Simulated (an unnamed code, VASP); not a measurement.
# One calculation of HfB, two programs

```xyz
2
Lattice="0.0000 2.3100 2.3100 2.3100 0.0000 2.3100 2.3100 2.3100 0.0000" Properties=species:S:1:pos:R:3 pbc="T T T"
Hf    2.3100    2.3100    2.3100
B     0.0000    0.0000    0.0000
```

Alike in both runs: task relaxation of cell and atoms; functional B3LYP; k mesh 5 × 5 × 5; occupations fermi-dirac, width 0.05 eV; no spin polarisation.

```csv
,VASP,unnamed code
version,VASP 6.6.1,unnamed code
potentials or method,"VASP PAW PBE potentials, release 64 (Hf_pv, B)",unnamed-code PAW
plane-wave cutoff (eV),600,420
valence electrons in the cell,13,29
```

The unnamed code gave:

| Quantity | Value |
| --- | --- |
| gap on the k mesh at the Fermi level, each at its own relaxed structure (eV) | none |
| relaxed volume (Å³/atom) | 14.42 |
| relaxed length of the cell vector where the two differ most in proportion (Å) | 3.442 |

Task: What did VASP give for the same quantities?

Result: gap on the k mesh at the Fermi level, each at its own relaxed structure (eV): none; relaxed volume (Å³/atom): 14.34; relaxed length of the cell vector where the two differ most in proportion (Å): 3.436.

VASP's potentials were made for PBE, not for B3LYP. A gap of «none» marks a metal or a gap that the smearing closes. VASP's potentials hold 13 valence electrons a cell and the unnamed code's 29, so a difference there can come from the potentials and not from the codes.

The k mesh is coarse, so the values compare programs but aren't converged. Spin-orbit coupling is off throughout. Noted on VASP's run: the volume moved by over 15 %. Noted on the unnamed code's run: the volume moved by over 15 %; the plane-wave basis is chosen anew once the cell has moved, so the energies of steps on either side of that aren't comparable.

Run times:

- unnamed code: 79 s of wall time on 1 NVIDIA H100 GPU, with 2 threads of an AMD EPYC 7R13 (Zen 3).

Each time is that of a single run on a host shared with other jobs, which can slow it. The unnamed code's time covers its whole relaxation, of 7 steps. The unnamed code was a development build. These times show the scale of the cost.
